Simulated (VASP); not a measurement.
# Fe (P6_3/mmc) in VASP: further runs

Fe is run at these levels: PBEsol; tasks: single point.

Program: VASP 6.6.1. These are calculated values, not measurements. Logs are shortened: lines on timing, memory, paths and dates and some standing lists are left out, and cuts for length are marked.

### 1 The cell of the first run

The structure is hexagonal, space group P6_3/mmc (No. 194). The conventional cell has a = 2.329 Å, b = 2.329 Å, c = 3.683 Å, α = 90.00°, β = 90.00°, γ = 120.00°. Fe (site symmetry -6m2) has 12 Fe at 2.28 to 2.33 Å within 3.0 Å.

### 2 Single point, PBEsol (volume scaled by 0.88)

The input, INCAR:

```
SYSTEM = Fe
PREC = Accurate
ENCUT = 520
EDIFF = 1E-7
ISMEAR = -1
SIGMA = 0.1
LREAL = .False.
LASPH = .True.
NELM = 80
ALGO = Normal
ISIF = 2
LWAVE = .False.
LCHARG = .False.
GGA = PS
NBANDS = 15
```

The input, KPOINTS:

```
regular mesh
0
Gamma
  17 17 9
  0 0 0
```

The input, POSCAR:

```
Fe
1.0
    2.3286186069      0.0000000000      0.0000000000
   -1.1643093035      2.0166428693      0.0000000000
    0.0000000000      0.0000000000      3.6825309872
Fe
2
Direct
    0.3333333333      0.6666666667      0.2500000000
    0.6666666667      0.3333333333      0.7500000000
```

Potentials or basis: VASP PAW PBE potentials, release 64 (Fe).

On the command line:

```bash
$ cat potpaw_PBE.64/Fe/POTCAR > POTCAR
$ mpirun -np 1 vasp_std > vasp.out
```

OUTCAR:

```text
SYSTEM = Fe
   PREC = Accurate
   ENCUT = 520
   EDIFF = 1E-7
   ISMEAR = -1
   LREAL = .False.
   LASPH = .True.
   NELM = 80
   ISIF = 2
   GGA = PS

 ion  position               nearest neighbor table
   1  0.333  0.667  0.250-   2 2.28   2 2.28   2 2.28   2 2.28   2 2.28   2 2.28
   2  0.667  0.333  0.750-   1 2.28   1 2.28   1 2.28   1 2.28   1 2.28   1 2.28

  LATTYP: Found a hexagonal cell.
 ALAT       =     2.3286186069
 C/A-ratio  =     1.5814229845

  Lattice vectors:

 A1 = (   2.3286186069,   0.0000000000,   0.0000000000)
 A2 = (  -1.1643093035,   2.0166428693,   0.0000000000)
 A3 = (   0.0000000000,   0.0000000000,   3.6825309872)

Analysis of symmetry for initial positions (statically):
=====================================================================
 Subroutine PRICEL returns:
 Original cell was already a primitive cell.

 Routine SETGRP: Setting up the symmetry group for a
 hexagonal supercell.

 Subroutine GETGRP returns: Found 24 space group operations
 (whereof 12 operations were pure point group operations)
 out of a pool of 24 trial point group operations.

The static configuration has the point symmetry D_3d.
 The point group associated with its full space group is D_6h.

Analysis of symmetry for dynamics (positions and initial velocities):
=====================================================================
 Subroutine PRICEL returns:
 Original cell was already a primitive cell.

 Routine SETGRP: Setting up the symmetry group for a
 hexagonal supercell.

 Subroutine GETGRP returns: Found 24 space group operations
 (whereof 12 operations were pure point group operations)
 out of a pool of 24 trial point group operations.

The dynamic configuration has the point symmetry D_3d.
 The point group associated with its full space group is D_6h.

 Subroutine INISYM returns: Found 24 space group operations
 (whereof 12 operations are pure point group operations),
 and found     1 'primitive' translations

----------------------------------------------------------------------------------------

                                     Primitive cell

  volume of cell :      17.2931

  direct lattice vectors                    reciprocal lattice vectors
     2.328618607  0.000000000  0.000000000     0.429439152  0.247936810  0.000000000
    -1.164309304  2.016642869  0.000000000     0.000000000  0.495873620  0.000000000
     0.000000000  0.000000000  3.682530987     0.000000000  0.000000000  0.271552365

  length of vectors
     2.328618607  2.328618607  3.682530987     0.495873620  0.495873620  0.271552365

  position of ions in fractional coordinates (direct lattice)
     0.333333333  0.666666667  0.250000000
     0.666666667  0.333333333  0.750000000

  ion indices of the primitive-cell ions
   primitive index   ion index
                 1           1
                 2           2

----------------------------------------------------------------------------------------

 KPOINTS: regular mesh

Automatic generation of k-mesh.
 Grid dimensions read from file:
 generate k-points for:   17   17    9

 Generating k-lattice:

  Cartesian coordinates                     Fractional coordinates (reciprocal lattice)
     0.025261127  0.014584518  0.000000000     0.058823529  0.000000000  0.000000000
     0.000000000  0.029169036  0.000000000     0.000000000  0.058823529  0.000000000
     0.000000000  0.000000000  0.030172485     0.000000000  0.000000000  0.111111111

  Length of vectors
     0.029169036  0.029169036  0.030172485

  Shift w.r.t. Gamma in fractional coordinates (k-lattice)
     0.000000000  0.000000000  0.000000000

 Subroutine IBZKPT returns following result:
 ===========================================

 Found    165 irreducible k-points:

 Following reciprocal coordinates:
            Coordinates               Weight
  0.000000  0.000000  0.000000      1.000000
  0.058824  0.000000  0.000000      6.000000
  0.117647  0.000000  0.000000      6.000000
  0.176471 -0.000000  0.000000      6.000000
  0.235294  0.000000  0.000000      6.000000
  0.294118 -0.000000  0.000000      6.000000
[... 16 lines left out ...]
  0.411765  0.117647  0.000000     12.000000
  0.176471  0.176471  0.000000      6.000000
 [... further k-points ...]
   k-points           NKPTS =    165   k-points in BZ     NKDIM =    165   number of bands    NBANDS=     15
   number of dos      NEDOS =    301   number of ions     NIONS =      2
   total plane-waves  NPLWV =   9072
   dimension x,y,z NGX =    18 NGY =   18 NGZ =   28
   dimension x,y,z NGXF=    36 NGYF=   36 NGZF=   56
   ions per type =               2
   NGX,Y,Z   is equivalent  to a cutoff of  12.85, 12.85, 12.64 a.u.
   NGXF,Y,Z  is equivalent  to a cutoff of  25.70, 25.70, 25.28 a.u.
 SYSTEM =  Fe
   PREC   = accura    normal or accurate (medium, high low for compatibility)
   ISTART =      0    job   : 0-new  1-cont  2-samecut
   ICHARG =      2    charge: 1-file 2-atom 10-const
   ISPIN  =      1    spin polarized calculation?
   LNONCOLLINEAR =      F non collinear calculations
   LSORBIT =      F    spin-orbit coupling
   LASPH  =      T    aspherical Exc in radial PAW
   ENCUT  =  520.0 eV  38.22 Ry    6.18 a.u.   4.33  4.33  6.85*2*pi/ulx,y,z
   NELM   =     80;   NELMIN=  2; NELMDL= -5     # of ELM steps
   EDIFF  = 0.1E-06   stopping-criterion for ELM
   LREAL  =      F    real-space projection
   EDIFFG = 0.1E-05   stopping-criterion for IOM
   NSW    =      0    number of steps for IOM
   IBRION =     -1    ionic relax: 0-MD 1-quasi-New 2-CG
   NFREE  =      0    steps in history (QN), initial steepest desc. (CG)
   ISIF   =      2    stress and relaxation
   ISYM   =      2    0-nonsym 1-usesym 2-fastsym
   POTIM  = 0.5000    time-step for ionic-motion
   TEBEG  =    0.0;   TEEND  =   0.0 temperature during run
   PSTRESS=    0.0 pullay stress
   NELECT =      16.0000    total number of electrons
   NUPDOWN=      -1.0000    fix difference up-down
   EMIN   =  10.00;   EMAX   =-10.00  energy-range for DOS
   EFERMI =   0.00;   METHOD = LEGACY
   ISMEAR =    -1;   SIGMA  =   0.10  broadening in eV -4-tet -1-fermi 0-gaus
   EFERMI_NEDOS =   21; number of points for ismear=-14 and -15
   IALGO  =     38    algorithm
   IMIX   =      4    mixing-type and parameters
     AMIX     =   0.40;   BMIX     =  1.00
     AMIX_MAG =   1.60;   BMIX_MAG =  1.00
  volume/ion in A,a.u.               =       8.65        58.35
  Fermi-wavevector in a.u.,A,eV,Ry     =   1.595231  3.014549 34.623586  2.544762
  Thomas-Fermi vector in A             =   2.693182
   LORBIT       =      0    0 simple, 1 ext, 2 COOP (PROOUT), +10 PAW based schemes
   GGA     = PS    functional components
   LHFCALC =     F    Hartree Fock is set to
   AEXX    =    0.0000 exact exchange contribution
   IVDW    =     0    specifies the selected vdW correction
   LEPSILON=     F    determine dielectric tensor
   LRPA    =     F    only Hartree local field effects (RPA)
 non-spin polarized calculation
  energy-cutoff  :      520.00
  volume of cell :       17.29
 maximum number of plane-waves:       494
 NGX is ok and might be reduce to    18
   NGX =  9   NGY =  9   NGZ = 13

 number of electron      16.0000003 magnetization

 Free energy of the ion-electron system (eV)
  ---------------------------------------------------
  ext. energy  EPLUGINS =         0.00000000
  ---------------------------------------------------
  free energy    TOTEN  =       -17.55940979 eV

  energy without entropy =      -17.49197528  energy(sigma->0) =      -17.52569253

 E-fermi :   8.7775     XC(G=0): -14.9398

 val. band max:        8.7729096347   @ k =   0.1176   0.0588   0.3333
 cond. band min:       8.7793059578   @ k =   0.2941  -0.0000   0.0000
 fundamental gap:      0.0063963232
 Fermi energy:         8.7775091395

 k-point     1 :       0.0000    0.0000    0.0000
  band No.  band energies     occupation
      1      -1.1501      2.00000
      2       2.7228      2.00000
      3       6.6525      2.00000
      4       6.6525      2.00000
      5       6.8245      2.00000
      6       7.2594      2.00000
      7       7.2594      2.00000
      8       7.7051      1.99996
      9       7.7051      1.99996
     10       9.3931      0.00423
     11       9.6849      0.00023
     12       9.6849      0.00023
     13      19.3519      0.00000
     14      31.9783      0.00000
     15      36.2194      0.00000

 k-point     2 :       0.0588    0.0000    0.0000
  band No.  band energies     occupation
      1      -1.0020      2.00000
      2       2.8232      2.00000
      3       6.4182      2.00000
      4       6.7448      2.00000
      5       7.0208      2.00000
      6       7.2120      2.00000
      7       7.3404      2.00000
      8       7.5881      1.99999
      9       7.6393      1.99998
     10       8.4125      1.94932
     11       9.7179      0.00016
     12      10.8514      0.00000
     13      19.3512      0.00000
     14      31.6384      0.00000
     15      35.1454      0.00000

 k-point     3 :       0.1176    0.0000    0.0000
  band No.  band energies     occupation
      1      -0.5686      2.00000
      2       3.0989      2.00000
      3       6.0650      2.00000
      4       6.9716      2.00000
      5       7.0145      2.00000
      6       7.0518      2.00000
      7       7.3279      2.00000
      8       7.4635      2.00000
      9       7.5761      1.99999
     10       7.8332      1.99984
     11       9.8000      0.00007
     12      12.2596      0.00000
     13      19.3531      0.00000
     14      30.2493      0.00000
     15      33.7660      0.00000

 k-point     4 :       0.1765   -0.0000    0.0000
  band No.  band energies     occupation
      1       0.1137      2.00000
      2       3.4613      2.00000
      3       5.7001      2.00000
      4       6.0768      2.00000
      5       6.8853      2.00000
      6       7.2233      2.00000
      7       7.4392      2.00000
      8       7.6036      1.99998
      9       7.6826      1.99996
     10       7.9444      1.99952
     11       9.8993      0.00003
     12      13.7549      0.00000
     13      19.3650      0.00000
     14      27.9208      0.00000
     15      32.4416      0.00000
[... 307 lines left out ...]
 k-point    22 :       0.3529    0.1176    0.0000
  band No.  band energies     occupation
      1       3.3450      2.00000
      2       3.6766      2.00000
      3       3.7364      2.00000
      4       5.5965      2.00000
      5       6.2142      2.00000
      6       6.9060      2.00000
      7       7.3291      2.00000
      8       9.3698      0.00534
      9       9.7877      0.00008
     10      10.0518      0.00001
     11      11.3577      0.00000
     12      17.0021      0.00000
     13      20.6608      0.00000
     14      22.1295      0.00000
     15      24.2336      0.00000

 k-point    23 :       0.4118    0.1176    0.0000
  band No.  band energies     occupation
      1       3.3494      2.00000
      2       3.5783      2.00000
      3       3.6997      2.00000
      4       5.8969      2.00000
      5       6.1926      2.00000
      6       6.7897      2.00000
      7       7.4674      2.00000
      8       9.7574      0.00011
      9       9.9114      0.00002
     10      10.0614      0.00001
     11      12.3927      0.00000
     12      15.3760      0.00000
     13      22.0140      0.00000
     14      22.7445      0.00000
     15      23.6739      0.00000

 k-point    24 :       0.1765    0.1765    0.0000
  band No.  band energies     occupation
      1       2.1996      2.00000
      2       4.2247      2.00000
      3       4.5887      2.00000
      4       4.7731      2.00000
      5       6.3620      2.00000
      6       6.8666      2.00000
      7       7.3855      2.00000
      8       8.1686      1.99547
      9       8.9161      0.40013
     10       9.6058      0.00051
     11       9.9632      0.00001
     12      17.3344      0.00000
     13      19.5968      0.00000
     14      23.9789      0.00000
     15      25.0595      0.00000

 [... further k-points ...]

------------------------ aborting loop because EDIFF is reached ----------------------------------------

  FORCE on cell =-STRESS in cart. coord.  units (eV):
  Direction    XX          YY          ZZ          XY          YZ          ZX
  --------------------------------------------------------------------------------------
  -------------------------------------------------------------------------------------
  Total        5.8176833      5.8176833      6.0213763     -0.0000000      0.0000000      0.0000000
  in kB      538.9976711    538.9976711    557.8694561     -0.0000000      0.0000000      0.0000000
  external PRESSURE =     545.2882661 kB  Pullay stress =       0.0000000 kB

 VOLUME and BASIS-vectors are now :
 -----------------------------------------------------------------------------
  energy-cutoff  :      520.00
  volume of cell :       17.29
      direct lattice vectors                 reciprocal lattice vectors
     2.328618607  0.000000000  0.000000000     0.429439152  0.247936810  0.000000000
    -1.164309304  2.016642869  0.000000000     0.000000000  0.495873620  0.000000000
     0.000000000  0.000000000  3.682530987     0.000000000  0.000000000  0.271552365

 POSITION                                       TOTAL-FORCE (eV/Angst)
 -----------------------------------------------------------------------------------
     -0.00000      1.34443      0.92063         0.000000      0.000000      0.000000
      1.16431      0.67221      2.76190        -0.000000      0.000000      0.000000
 -----------------------------------------------------------------------------------
    total drift:                                0.000000     -0.000000     -0.000000

  FREE ENERGIE OF THE ION-ELECTRON SYSTEM (eV)
  ---------------------------------------------------
  free  energy   TOTEN  =       -17.5594097927 eV

  energy  without entropy=      -17.4919752767  energy(sigma->0) =      -17.52569253
```

Wall time 70 s (1 thread of AMD EPYC 7R13, shared host); peak memory 0.12 GiB.

What came out:

```
Free energy            : -17.5594 eV
Pressure               : 54.5 GPa
Band gap on the k mesh : zero (band 8 reaches 9.91 eV, above the bottom of band 9 at 7.51 eV)
```

Caveat: the PAW data sets were made with another functional, which shifts forces and pressure a little; the run has no spin polarisation. Spin polarisation is off, so any magnetic state and its effect on volume and gap are missing.

### 3 Single point, PBEsol (volume scaled by 0.96)

The input, INCAR:

```
PREC = Accurate
ENCUT = 520
EDIFF = 1E-7
ISMEAR = -1
SIGMA = 0.1
LREAL = False
LASPH = True
NELM = 100
ALGO = Normal
ISIF = 2
LWAVE = False
LCHARG = False
GGA = PS
NBANDS = 15
```

The input, KPOINTS:

```
regular mesh
0
Gamma
  17 17 9
```

The input, POSCAR:

```
Fe
1.0
    2.3971463558      0.0000000000      0.0000000000
   -1.1985731779      2.0759896407      0.0000000000
    0.0000000000      0.0000000000      3.7909023444
Fe
2
Direct
    0.3333333333      0.6666666667      0.2500000000
    0.6666666667      0.3333333333      0.7500000000
```

Potentials or basis: VASP PAW PBE potentials, release 64 (Fe).

On the command line:

```bash
$ cat potpaw_PBE.64/Fe/POTCAR > POTCAR
$ mpirun -np 1 vasp_std > vasp.out
```

Run time: 94 s. Hardware: 1 thread of AMD EPYC 7R13, shared host; peak memory 0.13 GiB.

It converged, with:

| Item | Value |
| --- | --- |
| Free energy | -17.8793 eV |
| Pressure | 13.9 GPa |
| Band gap on the k mesh | zero (band 8 reaches 8.66 eV, above the bottom of band 9 at 6.55 eV) |

Stress tensor (GPa, compression positive):
```
13.71  0.00  0.00
 0.00 13.71  0.00
 0.00  0.00 14.20
```

Levels at points of the mesh, in eV from the Fermi level:
| k point | band 5 | band 6 | band 7 | band 8 | band 9 | band 10 | band 11 | band 12 |
| --- | --- | --- | --- | --- | --- | --- | --- | --- |
| (0.00, 0.00, 0.00) | -1.71 | -1.33 | -1.33 | -0.94 | -0.94 | 0.54 | 0.80 | 0.80 |

Caveat: the PAW data sets were made with another functional, which shifts forces and pressure a little; the run has no spin polarisation.

(Part 1 of 2 ends here.)
